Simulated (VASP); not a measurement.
A run of VASP 6.6.1 is set up as follows.

File INCAR:

```
ALGO = Normal ; EDIFF = 1E-6
ENCUT = 520 ; GGA = PE
ISIF = 2 ; ISMEAR = -1
LASPH = True ; LCHARG = True
LELF = True ; LREAL = False
LVHAR = True ; LWAVE = False
NBANDS = 20 ; NELM = 60
PREC = Accurate ; SIGMA = 0.02
```

Contents of KPOINTS:

```
k-points
0
Gamma
  14 14 5
```

File POSCAR:

```
BC5
1.0
    2.5515512629      0.0000000000      0.0000000000
   -1.2757756315      2.2097082128      0.0000000000
    0.0000000000      0.0000000000      6.3996570000
C B
5 1
Direct
    0.0000000000      0.0000000000      0.9145678374
    0.6666666667      0.3333333333      0.5813640000
    0.0000000000      0.0000000000      0.6645630000
    0.6666666667      0.3333333333      0.3390330000
    0.3333333333      0.6666666667      0.2595110000
    0.3333333333      0.6666666667      0.0075860000
```

Potentials or basis: VASP PAW PBE potentials, release 64 (C, B).

Command:

```console
$ cat potpaw_PBE.64/C/POTCAR potpaw_PBE.64/B/POTCAR > POTCAR
$ mpirun -np 1 vasp_std > vasp.out
```

(1) Estimate the largest force.

(2) What does it give for the band gap on the k mesh?

## Answers

(1) 2.611 eV/Å.

(2) zero (an odd number of electrons rules out a gap without spin polarisation).

Caveat: an odd number of electrons without spin polarisation forces a metal; a magnetic or distorted state may lie lower.

Cost: the PBE single point behind this (6 atoms in its input) took 38 s of wall time on one MPI rank of Intel Xeon Platinum 8559C (Emerald Rapids). The host was shared, so the time is rough.
